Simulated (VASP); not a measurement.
# Ni (P6_3/mmc) in VASP: notebook

The runs below take Ni through single point, with PBEsol, PBE.

All numbers are computed with VASP 6.6.1; they aren't measurements. Logs are shortened: lines on timing, memory, paths and dates and some standing lists are left out, and cuts for length are marked.

### Step 1. The cell of the first run

It takes space group P6_3/mmc (No. 194, hexagonal). Conventional cell: a = 2.448 Å, b = 2.448 Å, c = 4.073 Å, α = 90.00°, β = 90.00°, γ = 120.00°. Ni (site symmetry -6m2) has 12 Ni at 2.45 to 2.48 Å within 3.2 Å.

### Step 2. Single point, PBEsol

INCAR

```
PREC     = Accurate       # precision mode
ENCUT    = 590            # plane-wave cutoff, eV
EDIFF    = 1E-6           # SCF threshold, eV
ISMEAR   = -1             # smearing method
SIGMA    = 0.05           # smearing width, eV
LREAL    = False          # projectors in reciprocal space
LASPH    = True           # aspherical terms in the spheres
NELM     = 120            # most SCF steps
ALGO     = Normal         # electronic algorithm
ISIF     = 2              # what is computed and relaxed
LWAVE    = False          # write WAVECAR
LCHARG   = False          # write CHGCAR
GGA      = PS             # functional
NBANDS   = 25             # bands
GGA_COMPAT= False
```

KPOINTS

```
Automatic mesh
0
Gamma
  12 12 7
```

POSCAR

```
Ni
1.0
    2.4480228978      0.0000000000      0.0000000000
   -1.2240114489      2.1200500186      0.0000000000
    0.0000000000      0.0000000000      4.0728075700
Ni
2
Direct
    0.6666666667      0.3333333333      0.7500000000
    0.3333333333      0.6666666667      0.2500000000
```

Potentials or basis: VASP PAW PBE potentials, release 64 (Ni_sv_GW).

Run with:

```sh
$ cat potpaw_PBE.64/Ni_sv_GW/POTCAR > POTCAR
$ mpirun -np 1 vasp_std > vasp.out
```

OUTCAR:

```text
PREC = Accurate
   ENCUT = 590
   EDIFF = 1E-6
   ISMEAR = -1
   LREAL = False
   LASPH = True
   NELM = 120
   ISIF = 2
   GGA = PS

 ion  position               nearest neighbor table
   1  0.667  0.333  0.750-   2 2.48   2 2.48   2 2.48   2 2.48   2 2.48   2 2.48
   2  0.333  0.667  0.250-   1 2.48   1 2.48   1 2.48   1 2.48   1 2.48   1 2.48

  LATTYP: Found a hexagonal cell.
 ALAT       =     2.4480228978
 C/A-ratio  =     1.6637130207

  Lattice vectors:

 A1 = (   2.4480228978,   0.0000000000,   0.0000000000)
 A2 = (  -1.2240114489,   2.1200500186,   0.0000000000)
 A3 = (   0.0000000000,   0.0000000000,   4.0728075700)

Analysis of symmetry for initial positions (statically):
=====================================================================
 Subroutine PRICEL returns:
 Original cell was already a primitive cell.

 Routine SETGRP: Setting up the symmetry group for a
 hexagonal supercell.

 Subroutine GETGRP returns: Found 24 space group operations
 (whereof 12 operations were pure point group operations)
 out of a pool of 24 trial point group operations.

The static configuration has the point symmetry D_3d.
 The point group associated with its full space group is D_6h.

Analysis of symmetry for dynamics (positions and initial velocities):
=====================================================================
 Subroutine PRICEL returns:
 Original cell was already a primitive cell.

 Routine SETGRP: Setting up the symmetry group for a
 hexagonal supercell.

 Subroutine GETGRP returns: Found 24 space group operations
 (whereof 12 operations were pure point group operations)
 out of a pool of 24 trial point group operations.

The dynamic configuration has the point symmetry D_3d.
 The point group associated with its full space group is D_6h.

 Subroutine INISYM returns: Found 24 space group operations
 (whereof 12 operations are pure point group operations),
 and found     1 'primitive' translations

----------------------------------------------------------------------------------------

                                     Primitive cell

  volume of cell :      21.1376

  direct lattice vectors                    reciprocal lattice vectors
     2.448022898  0.000000000  0.000000000     0.408492911  0.235843492  0.000000000
    -1.224011449  2.120050019  0.000000000     0.000000000  0.471686984  0.000000000
[... 74 lines left out ...]
   NGXF,Y,Z  is equivalent  to a cutoff of  27.16, 27.16, 26.12 a.u.
 SYSTEM =  unknown system
   PREC   = accura    normal or accurate (medium, high low for compatibility)
   ISTART =      0    job   : 0-new  1-cont  2-samecut
   ICHARG =      2    charge: 1-file 2-atom 10-const
   ISPIN  =      1    spin polarized calculation?
   LNONCOLLINEAR =      F non collinear calculations
   LSORBIT =      F    spin-orbit coupling
   LASPH  =      T    aspherical Exc in radial PAW
   ENCUT  =  590.0 eV  43.36 Ry    6.59 a.u.   4.85  4.85  8.07*2*pi/ulx,y,z
   NELM   =    120;   NELMIN=  2; NELMDL= -5     # of ELM steps
   EDIFF  = 0.1E-05   stopping-criterion for ELM
   LREAL  =      F    real-space projection
   EDIFFG = 0.1E-04   stopping-criterion for IOM
   NSW    =      0    number of steps for IOM
   IBRION =     -1    ionic relax: 0-MD 1-quasi-New 2-CG
   NFREE  =      0    steps in history (QN), initial steepest desc. (CG)
   ISIF   =      2    stress and relaxation
   ISYM   =      2    0-nonsym 1-usesym 2-fastsym
   POTIM  = 0.5000    time-step for ionic-motion
   TEBEG  =    0.0;   TEEND  =   0.0 temperature during run
   PSTRESS=    0.0 pullay stress
   NELECT =      36.0000    total number of electrons
   NUPDOWN=      -1.0000    fix difference up-down
   EMIN   =  10.00;   EMAX   =-10.00  energy-range for DOS
   EFERMI =   0.00;   METHOD = LEGACY
   ISMEAR =    -1;   SIGMA  =   0.05  broadening in eV -4-tet -1-fermi 0-gaus
   EFERMI_NEDOS =   21; number of points for ismear=-14 and -15
   IALGO  =     38    algorithm
   IMIX   =      4    mixing-type and parameters
     AMIX     =   0.40;   BMIX     =  1.00
     AMIX_MAG =   1.60;   BMIX_MAG =  1.00
  volume/ion in A,a.u.               =      10.57        71.32
  Fermi-wavevector in a.u.,A,eV,Ry     =   1.955047  3.694503 52.004300  3.822208
  Thomas-Fermi vector in A             =   2.981484
   LORBIT       =      0    0 simple, 1 ext, 2 COOP (PROOUT), +10 PAW based schemes
   GGA     = PS    functional components
   LHFCALC =     F    Hartree Fock is set to
   AEXX    =    0.0000 exact exchange contribution
   IVDW    =     0    specifies the selected vdW correction
   LEPSILON=     F    determine dielectric tensor
   LRPA    =     F    only Hartree local field effects (RPA)
 non-spin polarized calculation
  energy-cutoff  :      590.00
  volume of cell :       21.14
 maximum number of plane-waves:       711
 NGX is ok and might be reduce to    20
   NGX =  9   NGY =  9   NGZ = 17

 number of electron      35.9999972 magnetization

 Free energy of the ion-electron system (eV)
  ---------------------------------------------------
  ext. energy  EPLUGINS =         0.00000000
  ---------------------------------------------------
  free energy    TOTEN  =       -14.00683909 eV

  energy without entropy =      -13.94289941  energy(sigma->0) =      -13.97486925

 E-fermi :   7.8680     XC(G=0): -14.2621

 val. band max:        7.8668830831   @ k =   0.3333   0.2500   0.4286
 cond. band min:       7.8709560280   @ k =   0.1667   0.1667   0.4286
 fundamental gap:      0.0040729448
 Fermi energy:         7.8680028007

 k-point     1 :       0.0000    0.0000    0.0000
  band No.  band energies     occupation
      1     -94.9048      2.00000
      2     -94.8694      2.00000
      3     -55.5131      2.00000
      4     -55.3550      2.00000
      5     -55.3550      2.00000
      6     -55.3222      2.00000
[... 661 lines left out ...]
     24      25.0641      0.00000
     25      27.5031      0.00000

 [... further k-points ...]
[... 5 lines left out ...]
  --------------------------------------------------------------------------------------
  -------------------------------------------------------------------------------------
  Total       -1.0389546     -1.0389546     -1.2538992      0.0000000      0.0000000      0.0000000
  in kB      -78.7501986    -78.7501986    -95.0424770      0.0000000      0.0000000      0.0000000
  external PRESSURE =     -84.1809581 kB  Pullay stress =       0.0000000 kB

 VOLUME and BASIS-vectors are now :
 -----------------------------------------------------------------------------
  energy-cutoff  :      590.00
  volume of cell :       21.14
      direct lattice vectors                 reciprocal lattice vectors
     2.448022898  0.000000000  0.000000000     0.408492911  0.235843492  0.000000000
    -1.224011449  2.120050019  0.000000000     0.000000000  0.471686984  0.000000000
     0.000000000  0.000000000  4.072807570     0.000000000  0.000000000  0.245530873

 POSITION                                       TOTAL-FORCE (eV/Angst)
 -----------------------------------------------------------------------------------
      1.22401      0.70668      3.05461        -0.000000      0.000000      0.000000
     -0.00000      1.41337      1.01820         0.000000     -0.000000      0.000000
 -----------------------------------------------------------------------------------
    total drift:                                0.000000     -0.000000      0.000000

  FREE ENERGIE OF THE ION-ELECTRON SYSTEM (eV)
  ---------------------------------------------------
  free  energy   TOTEN  =       -14.0068390924 eV

  energy  without entropy=      -13.9428994088  energy(sigma->0) =      -13.97486925
```

stdout:

```text
POSCAR found type information on POSCAR Ni
 POSCAR found :  1 types and       2 ions
 scaLAPACK will be used
 -----------------------------------------------------------------------------
|                                                                             |
|                                                                             |
|     You enforced a specific xc type in the INCAR file but a different       |
|     I HOPE YOU KNOW WHAT YOU ARE DOING!                                     |
|                                                                             |
 -----------------------------------------------------------------------------

 LDA part: xc-table for (Slater+PW92), standard interpolation
 POSCAR, INCAR and KPOINTS ok, starting setup
 FFT: planning ... GRIDC
 FFT: planning ... GRID_SOFT
 FFT: planning ... GRID
 WAVECAR not read
 entering main loop
```

It took 43 s on 1 thread of Intel Xeon Platinum 8259CL at 2.50GHz (Skylake/Cascade Lake), shared host; peak memory 0.18 GiB.

Results:

* Free energy: -14.0068 eV
* Pressure: -8.4 GPa
* Band gap on the k mesh: zero (band 18 reaches 8.00 eV, above the bottom of band 19 at 7.50 eV)

Caveat: the PAW data sets were made with another functional, which shifts forces and pressure a little; the run has no spin polarisation.

### Step 3. Single point, PBE, collinear spin, antiferromagnetic start

INCAR

```
  ALGO = Normal
  EDIFF = 1E-6
  ENCUT = 600
  GGA = PE
  GGA_COMPAT = False
  ISIF = 2
  ISMEAR = -1
  ISPIN = 2
  LASPH = True
  LCHARG = False
  LMAXMIX = 4
  LORBIT = 11
  LREAL = False
  LWAVE = False
  MAGMOM = 0.27 -0.27
  NBANDS = 21
  NELM = 200
  NUPDOWN = 0.0
  PREC = Accurate
  SIGMA = 0.05
```

KPOINTS

```
k-points
0
Gamma
  12 12 7
```

POSCAR is that of step 2.

Potentials or basis: VASP PAW PBE potentials, release 64 (Ni).

Run with:

```sh
$ cat potpaw_PBE.64/Ni/POTCAR > POTCAR
$ mpirun -np 1 vasp_std > vasp.out
```

Run time: 82 s. Hardware: 1 thread of Intel Xeon 6975P-C, shared host; peak memory 0.19 GiB.

It converged, with:

* Free energy: -10.7974 eV
* Pressure: 6.0 GPa
* Net moment: 0.00 μB per cell
* Site moments: Ni +0.22, -0.22 μB
* Valence electrons inside the program's atomic spheres: Ni 9.37

Stress tensor (GPa, compression positive):
```
6.59 0.00 0.00
0.00 6.59 0.00
0.00 0.00 4.96
```

Caveat: the total moment is fixed, so each spin has its own Fermi level.

### Step 4. Single point, PBE, collinear spin, ferromagnetic start

INCAR

```
SYSTEM = Ni
PREC = Accurate
ENCUT = 600
EDIFF = 1E-6
ISMEAR = -1
SIGMA = 0.05
LREAL = .False.
LASPH = .True.
NELM = 200
ALGO = Normal
ISIF = 2
LWAVE = .False.
LCHARG = .True.
ISPIN = 2
MAGMOM = 0.25 0.25
LORBIT = 11
NUPDOWN = 0.5
LMAXMIX = 4
GGA = PE
LELF = .True.
LVHAR = .True.
NBANDS = 21
GGA_COMPAT = .False.
```

KPOINTS

```
regular mesh
0
Gamma
  12 12 7
  0 0 0
```

POSCAR is that of step 3.

Run with:

```sh
$ cat potpaw_PBE.64/Ni/POTCAR > POTCAR
$ mpirun -np 1 vasp_std > vasp.out
```

Run time: 74 s. Hardware: 1 thread of Intel Xeon 6975P-C, shared host; peak memory 0.19 GiB.

The run converged. Its results:

```yaml
Free_energy: -10.8177 eV
Pressure: 6.0 GPa
Net_moment: 0.50 μB per cell
Site_moments: Ni +0.26 μB
Valence_electrons_inside_the_program's_atomic_spheres: Ni 9.37
```

Stress tensor (GPa, compression positive):
```
6.63 0.00 0.00
0.00 6.63 0.00
0.00 0.00 4.70
```

Caveat: the total moment is fixed, so each spin has its own Fermi level.

### Step 5. Summary

```tsv
level	potentials or basis	spin	fixed moment (μB)	cutoff (eV)	second run	pressure (GPa)	moment (μB)
PBEsol	VASP PAW PBE potentials, release 64 (Ni_sv_GW)	off	-	590	valence_matched	-8.4	-
PBE	VASP PAW PBE potentials, release 64 (Ni)	collinear, antiferromagnetic start	0.0	600	-	6.0	0.00
PBE	VASP PAW PBE potentials, release 64 (Ni)	collinear, ferromagnetic start	0.5	600	-	6.0	0.50
```

Alike in all rows: task single point; cell as given; k mesh 12 × 12 × 7; smearing fermi-dirac 0.05 eV.

Caveats: the total moment is fixed, so each spin has its own Fermi level (some runs); the PAW data sets were made with another functional, which shifts forces and pressure a little (some runs).

Total energies depend on the potentials used, so only differences within one code and one set of settings carry meaning.
